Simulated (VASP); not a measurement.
# Ge3Te2O (P-4m2) in VASP: a series of runs

Runs on Ge3Te2O. Level: PBE. Tasks: single point.

All numbers are computed with VASP 6.6.1; they aren't measurements. Logs are shortened: lines on timing, memory, paths and dates and some standing lists are left out, and cuts for length are marked.

## (1) The cell of the first run

Symmetry: P-4m2, No. 115, tetragonal system. The conventional cell has a = 3.812 Å, b = 3.812 Å, c = 9.042 Å, α = 90.00°, β = 90.00°, γ = 90.00°. Within 4.0 Å of Ge (site symmetry 2mm) lie 5 Te at 2.88 to 3.03 Å and 10 Ge at 3.36 to 4.00 Å and 2 O at 4.00 Å. Ge (site symmetry -4m2) has 4 O at 2.70 Å and 4 Te at 3.14 Å within 3.6 Å. Te (site symmetry 2mm) has 7 Ge at 2.88 to 3.14 Å and 2 O at 3.14 Å and 4 Te at 3.81 Å within 3.9 Å. O (site symmetry -4m2) has 4 Ge at 2.70 Å and 4 Te at 3.14 Å within 3.6 Å.

The cell was generated, and may not be a known phase.

## (2) Single point, PBE

Contents of INCAR:

```
  PREC = Accurate
  ENCUT = 520
  EDIFF = 1E-6
  ISMEAR = 0
  SIGMA = 0.1
  LREAL = False
  LASPH = True
  NELM = 60
  ALGO = Normal
  ISIF = 2
  LWAVE = False
  LCHARG = False
  GGA = PE
  NBANDS = 39
```

Contents of KPOINTS:

```
Automatic mesh
0
Gamma
  4 4 2
```

Contents of POSCAR:

```
Ge3Te2O
1.0
    3.8117805915      0.0000000000      0.0000000000
    0.0000000000      3.8117805915      0.0000000000
    0.0000000000      0.0000000000      9.0415796120
Ge Te O
3 2 1
Direct
    0.5000000000      0.0000000000      0.3887384573
    0.0000000000      0.5000000000      0.6112615427
    0.0000000000      0.0000000000      0.0000000000
    0.5000000000      0.0000000000      0.7242297454
    0.0000000000      0.5000000000      0.2757702546
    0.5000000000      0.5000000000      0.0000000000
```

Potentials or basis: VASP PAW PBE potentials, release 64 (Ge_d, Te, O).

The run is started by

```console
cat potpaw_PBE.64/Ge_d/POTCAR potpaw_PBE.64/Te/POTCAR potpaw_PBE.64/O/POTCAR > POTCAR
mpirun -np 1 vasp_std > vasp.out
```

OUTCAR:

```text
PREC = Accurate
   ENCUT = 520
   EDIFF = 1E-6
   ISMEAR = 0
   LREAL = False
   LASPH = True
   NELM = 60
   ISIF = 2
   GGA = PE

 ion  position               nearest neighbor table
   1  0.500  0.000  0.389-   5 2.88   5 2.88   5 2.88   5 2.88   4 3.03
   2  0.000  0.500  0.611-   4 2.88   4 2.88   4 2.88   4 2.88   5 3.03
   3  0.000  0.000  0.000-   4 3.14   5 3.14   5 3.14   4 3.14
   4  0.500  0.000  0.724-   2 2.88   2 2.88   2 2.88   2 2.88   1 3.03   3 3.14   3 3.14
   5  0.000  0.500  0.276-   1 2.88   1 2.88   1 2.88   1 2.88   2 3.03   3 3.14   3 3.14
   6  0.500  0.500  0.000-

  LATTYP: Found a simple tetragonal cell.
 ALAT       =     3.8117805915
 C/A-ratio  =     2.3720094572

  Lattice vectors:

 A1 = (   3.8117805915,   0.0000000000,   0.0000000000)
 A2 = (   0.0000000000,   3.8117805915,   0.0000000000)
 A3 = (   0.0000000000,   0.0000000000,   9.0415796120)

Analysis of symmetry for initial positions (statically):
=====================================================================
 Subroutine PRICEL returns:
 Original cell was already a primitive cell.

 Routine SETGRP: Setting up the symmetry group for a
 simple tetragonal supercell.

 Subroutine GETGRP returns: Found  8 space group operations
 (whereof  8 operations were pure point group operations)
 out of a pool of 16 trial point group operations.

The static configuration has the point symmetry D_2d.

Analysis of symmetry for dynamics (positions and initial velocities):
=====================================================================
 Subroutine PRICEL returns:
 Original cell was already a primitive cell.

 Routine SETGRP: Setting up the symmetry group for a
 simple tetragonal supercell.

 Subroutine GETGRP returns: Found  8 space group operations
 (whereof  8 operations were pure point group operations)
 out of a pool of 16 trial point group operations.

The dynamic configuration has the point symmetry D_2d.

 Subroutine INISYM returns: Found  8 space group operations
 (whereof  8 operations are pure point group operations),
 and found     1 'primitive' translations

----------------------------------------------------------------------------------------

                                     Primitive cell

  volume of cell :     131.3712

  direct lattice vectors                    reciprocal lattice vectors
     3.811780591  0.000000000  0.000000000     0.262344586  0.000000000  0.000000000
     0.000000000  3.811780591  0.000000000     0.000000000  0.262344586  0.000000000
     0.000000000  0.000000000  9.041579612     0.000000000  0.000000000  0.110600143

  length of vectors
     3.811780591  3.811780591  9.041579612     0.262344586  0.262344586  0.110600143

  position of ions in fractional coordinates (direct lattice)
     0.500000000  0.000000000  0.388738457
     0.000000000  0.500000000  0.611261543
     0.000000000  0.000000000  0.000000000
     0.500000000  0.000000000  0.724229745
     0.000000000  0.500000000  0.275770255
     0.500000000  0.500000000  0.000000000

  ion indices of the primitive-cell ions
   primitive index   ion index
                 1           1
                 2           2
                 3           3
                 4           4
                 5           5
                 6           6

----------------------------------------------------------------------------------------

 KPOINTS: Automatic mesh

Automatic generation of k-mesh.
 Grid dimensions read from file:
 generate k-points for:    4    4    2

 Generating k-lattice:

  Cartesian coordinates                     Fractional coordinates (reciprocal lattice)
     0.065586146  0.000000000  0.000000000     0.250000000  0.000000000  0.000000000
     0.000000000  0.065586146  0.000000000     0.000000000  0.250000000  0.000000000
     0.000000000  0.000000000  0.055300072     0.000000000  0.000000000  0.500000000

  Length of vectors
     0.065586146  0.065586146  0.055300072

  Shift w.r.t. Gamma in fractional coordinates (k-lattice)
     0.000000000  0.000000000  0.000000000

 Subroutine IBZKPT returns following result:
 ===========================================

 Found     12 irreducible k-points:

 Following reciprocal coordinates:
            Coordinates               Weight
  0.000000  0.000000  0.000000      1.000000
  0.250000  0.000000  0.000000      4.000000
  0.500000  0.000000  0.000000      2.000000
  0.250000  0.250000  0.000000      4.000000
  0.500000  0.250000  0.000000      4.000000
  0.500000  0.500000  0.000000      1.000000
  0.000000  0.000000  0.500000      1.000000
  0.250000  0.000000  0.500000      4.000000
  0.500000  0.000000  0.500000      2.000000
  0.250000  0.250000  0.500000      4.000000
  0.500000  0.250000  0.500000      4.000000
  0.500000  0.500000  0.500000      1.000000
   k-points           NKPTS =     12   k-points in BZ     NKDIM =     12   number of bands    NBANDS=     39
   number of dos      NEDOS =    301   number of ions     NIONS =      6
   total plane-waves  NPLWV =  54880
   dimension x,y,z NGX =    28 NGY =   28 NGZ =   70
   dimension x,y,z NGXF=    56 NGYF=   56 NGZF=  140
   ions per type =               3   2   1
   NGX,Y,Z   is equivalent  to a cutoff of  12.21, 12.21, 12.87 a.u.
   NGXF,Y,Z  is equivalent  to a cutoff of  24.42, 24.42, 25.74 a.u.
 SYSTEM =  unknown system
   PREC   = accura    normal or accurate (medium, high low for compatibility)
   ISTART =      0    job   : 0-new  1-cont  2-samecut
   ICHARG =      2    charge: 1-file 2-atom 10-const
   ISPIN  =      1    spin polarized calculation?
   LNONCOLLINEAR =      F non collinear calculations
   LSORBIT =      F    spin-orbit coupling
   LASPH  =      T    aspherical Exc in radial PAW
   ENCUT  =  520.0 eV  38.22 Ry    6.18 a.u.   7.09  7.09 16.81*2*pi/ulx,y,z
   NELM   =     60;   NELMIN=  2; NELMDL= -5     # of ELM steps
   EDIFF  = 0.1E-05   stopping-criterion for ELM
   LREAL  =      F    real-space projection
   EDIFFG = 0.1E-04   stopping-criterion for IOM
   NSW    =      0    number of steps for IOM
   IBRION =     -1    ionic relax: 0-MD 1-quasi-New 2-CG
   NFREE  =      0    steps in history (QN), initial steepest desc. (CG)
   ISIF   =      2    stress and relaxation
   ISYM   =      2    0-nonsym 1-usesym 2-fastsym
   POTIM  = 0.5000    time-step for ionic-motion
   TEBEG  =    0.0;   TEEND  =   0.0 temperature during run
   PSTRESS=    0.0 pullay stress
   NELECT =      60.0000    total number of electrons
   NUPDOWN=      -1.0000    fix difference up-down
   EMIN   =  10.00;   EMAX   =-10.00  energy-range for DOS
   EFERMI =   0.00;   METHOD = LEGACY
   ISMEAR =     0;   SIGMA  =   0.10  broadening in eV -4-tet -1-fermi 0-gaus
   EFERMI_NEDOS =   21; number of points for ismear=-14 and -15
   IALGO  =     38    algorithm
   IMIX   =      4    mixing-type and parameters
     AMIX     =   0.40;   BMIX     =  1.00
     AMIX_MAG =   1.60;   BMIX_MAG =  1.00
  volume/ion in A,a.u.               =      21.90       147.76
  Fermi-wavevector in a.u.,A,eV,Ry     =   1.260739  2.382451 21.625957  1.589463
  Thomas-Fermi vector in A             =   2.394233
   LORBIT       =      0    0 simple, 1 ext, 2 COOP (PROOUT), +10 PAW based schemes
   GGA     = PE    functional components
   LHFCALC =     F    Hartree Fock is set to
   AEXX    =    0.0000 exact exchange contribution
   IVDW    =     0    specifies the selected vdW correction
   LEPSILON=     F    determine dielectric tensor
   LRPA    =     F    only Hartree local field effects (RPA)
 non-spin polarized calculation
 Gauss-broadening in eV      SIGMA  =   0.10
  energy-cutoff  :      520.00
  volume of cell :      131.37
 maximum number of plane-waves:      3560
   NGX = 15   NGY = 15   NGZ = 33

 number of electron      59.9999965 magnetization

 Free energy of the ion-electron system (eV)
  ---------------------------------------------------
  ext. energy  EPLUGINS =         0.00000000
  ---------------------------------------------------
  free energy    TOTEN  =       -23.69166317 eV

  energy without entropy =      -23.68725565  energy(sigma->0) =      -23.68945941

 E-fermi :   6.1124     XC(G=0): -10.2586

 val. band max:        6.1055988971   @ k =   0.5000   0.0000   0.0000
 cond. band min:       6.4056934701   @ k =   0.2500   0.0000   0.5000
 fundamental gap:      0.3000945730
 Fermi energy:         6.1123578533

 k-point     1 :       0.0000    0.0000    0.0000
  band No.  band energies     occupation
      1     -18.9088      2.00000
      2     -18.8971      2.00000
      3     -18.8971      2.00000
      4     -18.8943      2.00000
      5     -18.8898      2.00000
      6     -18.7200      2.00000
[... 31 lines left out ...]
     38      10.9014      0.00000
     39      11.5114      0.00000

 k-point     2 :       0.2500    0.0000    0.0000
  band No.  band energies     occupation
      1     -18.9063      2.00000
      2     -18.8984      2.00000
      3     -18.8970      2.00000
      4     -18.8927      2.00000
      5     -18.8911      2.00000
      6     -18.7165      2.00000
[... 31 lines left out ...]
     38      10.1352      0.00000
     39      10.6243      0.00000

 k-point     3 :       0.5000    0.0000    0.0000
  band No.  band energies     occupation
      1     -18.9042      2.00000
      2     -18.8996      2.00000
      3     -18.8969      2.00000
      4     -18.8924      2.00000
      5     -18.8908      2.00000
      6     -18.7122      2.00000
[... 31 lines left out ...]
     38       9.1345      0.00000
     39      10.2576      0.00000

 k-point     4 :       0.2500    0.2500    0.0000
  band No.  band energies     occupation
      1     -18.9034      2.00000
      2     -18.8982      2.00000
      3     -18.8982      2.00000
      4     -18.8931      2.00000
      5     -18.8916      2.00000
      6     -18.7145      2.00000
[... 31 lines left out ...]
     38      10.1599      0.00000
     39      12.0083      0.00000
[... 250 lines left out ...]
     38      10.8088      0.00000
     39      11.6056      0.00000

 k-point    11 :       0.5000    0.2500    0.5000
  band No.  band energies     occupation
      1     -18.9009      2.00000
      2     -18.8995      2.00000
      3     -18.8981      2.00000
      4     -18.8949      2.00000
      5     -18.8903      2.00000
      6     -18.7169      2.00000
[... 31 lines left out ...]
     38      10.9858      0.00000
     39      11.7243      0.00000

 k-point    12 :       0.5000    0.5000    0.5000
  band No.  band energies     occupation
      1     -18.8994      2.00000
      2     -18.8994      2.00000
      3     -18.8979      2.00000
      4     -18.8974      2.00000
      5     -18.8894      2.00000
      6     -18.7183      2.00000
[... 31 lines left out ...]
     38      10.7565      0.00000
     39      11.1766      0.00000

------------------------ aborting loop because EDIFF is reached ----------------------------------------

  FORCE on cell =-STRESS in cart. coord.  units (eV):
  Direction    XX          YY          ZZ          XY          YZ          ZX
  --------------------------------------------------------------------------------------
  -------------------------------------------------------------------------------------
  Total       -0.0624992     -0.0624992      0.0924830      0.0000000     -0.0000000      0.0000000
  in kB       -0.7622287     -0.7622287      1.1279044      0.0000000     -0.0000000      0.0000000
  external PRESSURE =      -0.1321843 kB  Pullay stress =       0.0000000 kB

 VOLUME and BASIS-vectors are now :
 -----------------------------------------------------------------------------
  energy-cutoff  :      520.00
  volume of cell :      131.37
      direct lattice vectors                 reciprocal lattice vectors
     3.811780591  0.000000000  0.000000000     0.262344586  0.000000000  0.000000000
     0.000000000  3.811780591  0.000000000     0.000000000  0.262344586  0.000000000
     0.000000000  0.000000000  9.041579612     0.000000000  0.000000000  0.110600143

 POSITION                                       TOTAL-FORCE (eV/Angst)
 -----------------------------------------------------------------------------------
      1.90589      0.00000      3.51481        -0.000000     -0.000000     -0.002939
      0.00000      1.90589      5.52677         0.000000      0.000000      0.002939
      0.00000      0.00000      0.00000         0.000000     -0.000000      0.000000
      1.90589      0.00000      6.54818         0.000000     -0.000000      0.024911
      0.00000      1.90589      2.49340         0.000000     -0.000000     -0.024911
      1.90589      1.90589      0.00000         0.000000     -0.000000      0.000000
 -----------------------------------------------------------------------------------
    total drift:                                0.000000      0.000000     -0.000000

  FREE ENERGIE OF THE ION-ELECTRON SYSTEM (eV)
  ---------------------------------------------------
  free  energy   TOTEN  =       -23.6916631695 eV

  energy  without entropy=      -23.6872556502  energy(sigma->0) =      -23.68945941
```

Run time: 76 s. Hardware: 1 thread of Intel Xeon Platinum 8488C (Sapphire Rapids), shared host; peak memory 0.25 GiB.

Results:

| Quantity | Value |
| --- | --- |
| Free energy | -23.6917 eV |
| Pressure | 0.0 GPa |
| Largest force | 0.025 eV/Å |
| Band gap on the k mesh | zero (bands 30 and 31 overlap by 1.16 eV) |

Forces in eV/Å, atoms in the order of the input:
```
Ge   0.000  0.000 -0.003
Ge   0.000  0.000  0.003
Ge   0.000  0.000  0.000
Te   0.000  0.000  0.025
Te   0.000  0.000 -0.025
O    0.000  0.000  0.000
```

Caveat: the k points lie up to 0.41 Å⁻¹ apart, too coarse for converged energies and pressures of a metal; spin-orbit coupling is left out, which moves the levels of the heavy elements.

## (3) Single point, PBE

This run uses another cell than the first one, of 21.56 Å³/atom.

Contents of INCAR:

```
  PREC = Accurate
  ENCUT = 520
  EDIFF = 1E-6
  ISMEAR = 0
  SIGMA = 0.1
  LREAL = F
  LASPH = T
  NELM = 60
  ALGO = Normal
  ISIF = 2
  LWAVE = F
  LCHARG = T
  GGA = PE
  LELF = T
  LVHAR = T
  NBANDS = 39
```

Contents of KPOINTS:

```
regular mesh
0
Gamma
  10 10 4
```

Contents of POSCAR:

```
Ge3Te2O
1.0
    3.2966073838      0.0000000000      0.0000000000
    0.0000000000      3.2966073838      0.0000000000
    0.0000000000      0.0000000000     11.9044954390
Ge Te O
3 2 1
Direct
    0.5000000000      0.0000000000      0.4283301351
    0.0000000000      0.5000000000      0.5716698649
    0.0000000000      0.0000000000      0.0000000000
    0.5000000000      0.0000000000      0.7355528173
    0.0000000000      0.5000000000      0.2644471827
    0.5000000000      0.5000000000      0.0000000000
```

Potentials or basis: VASP PAW PBE potentials, release 64 (Ge_d, Te, O).

The run is started by

```console
cat potpaw_PBE.64/Ge_d/POTCAR potpaw_PBE.64/Te/POTCAR potpaw_PBE.64/O/POTCAR > POTCAR
mpirun -np 1 vasp_std > vasp.out
```

OUTCAR:

```text
PREC = Accurate
   ENCUT = 520
   EDIFF = 1E-6
   ISMEAR = 0
   LREAL = F
   LASPH = T
   NELM = 60
   ISIF = 2
   GGA = PE

 ion  position               nearest neighbor table
   1  0.500  0.000  0.428-   2 2.89   2 2.89   2 2.89   2 2.89   5 3.04   5 3.04   5 3.04   5 3.04

   2  0.000  0.500  0.572-   1 2.89   1 2.89   1 2.89   1 2.89   4 3.04   4 3.04   4 3.04   4 3.04

   3  0.000  0.000  0.000-   6 2.33   6 2.33   6 2.33   6 2.33
   4  0.500  0.000  0.736-   2 3.04   2 3.04   2 3.04   2 3.04
   5  0.000  0.500  0.264-   1 3.04   1 3.04   1 3.04   1 3.04
   6  0.500  0.500  0.000-   3 2.33   3 2.33   3 2.33   3 2.33

  LATTYP: Found a simple tetragonal cell.
[... 1215 lines left out ...]
  Total       -0.0022585     -0.0022585     -0.0184664      0.0000000      0.0000000      0.0000000
  in kB       -0.0279693     -0.0279693     -0.2286897      0.0000000      0.0000000      0.0000000
  external PRESSURE =      -0.0948761 kB  Pullay stress =       0.0000000 kB

 VOLUME and BASIS-vectors are now :
 -----------------------------------------------------------------------------
  energy-cutoff  :      520.00
  volume of cell :      129.37
      direct lattice vectors                 reciprocal lattice vectors
     3.296607384  0.000000000  0.000000000     0.303342159  0.000000000  0.000000000
     0.000000000  3.296607384  0.000000000     0.000000000  0.303342159  0.000000000
     0.000000000  0.000000000 11.904495439     0.000000000  0.000000000  0.084001880

 POSITION                                       TOTAL-FORCE (eV/Angst)
 -----------------------------------------------------------------------------------
      1.64830      0.00000      5.09905         0.000000     -0.000000     -0.002878
      0.00000      1.64830      6.80544        -0.000000     -0.000000      0.002878
      0.00000      0.00000      0.00000        -0.000000     -0.000000      0.000000
      1.64830      0.00000      8.75639         0.000000     -0.000000      0.006238
      0.00000      1.64830      3.14811         0.000000      0.000000     -0.006238
      1.64830      1.64830      0.00000         0.000000     -0.000000      0.000000
 -----------------------------------------------------------------------------------
    total drift:                                0.000000      0.000000      0.000000

  FREE ENERGIE OF THE ION-ELECTRON SYSTEM (eV)
  ---------------------------------------------------
  free  energy   TOTEN  =       -24.4941328310 eV

  energy  without entropy=      -24.4796955102  energy(sigma->0) =      -24.48691417
```

Run time: 5.8 min. Hardware: 1 thread of Intel Xeon Platinum 8488C (Sapphire Rapids), shared host; peak memory 0.44 GiB.

What came out:

```
Free energy            : -24.4941 eV
Pressure               : 0.0 GPa
Largest force          : 0.006 eV/Å
Band gap on the k mesh : zero (bands 30 and 31 overlap by 2.65 eV)
```

Forces on the atoms (eV/Å):
```
Ge   0.000  0.000 -0.003
Ge   0.000  0.000  0.003
Ge   0.000  0.000  0.000
Te   0.000  0.000  0.006
Te   0.000  0.000 -0.006
O    0.000  0.000  0.000
```

Levels at points of the mesh, in eV from the Fermi level:
| k point | band 28 | band 29 | band 30 | band 31 | band 32 | band 33 |
| --- | --- | --- | --- | --- | --- | --- |
| (0.00, 0.00, 0.00) | -0.28 | 0.47 | 0.47 | 1.96 | 2.47 | 2.71 |
| (0.50, 0.00, 0.00) | 0.06 | 0.09 | 0.87 | 1.33 | 2.05 | 2.07 |
| (0.50, 0.50, 0.00) | -2.17 | -2.13 | -1.79 | -1.58 | -1.58 | 0.47 |
| (0.00, 0.00, 0.50) | -0.29 | 0.49 | 0.49 | 1.61 | 2.70 | 2.70 |
| (0.50, 0.00, 0.50) | -0.68 | 0.53 | 0.71 | 1.59 | 2.05 | 2.12 |
| (0.50, 0.50, 0.50) | -2.43 | -2.36 | -1.61 | -1.61 | -1.50 | 0.53 |

Caveat: spin-orbit coupling is left out, which moves the levels of the heavy elements.

The gap in the log of VASP goes by the Fermi energy; the results here count the filled bands.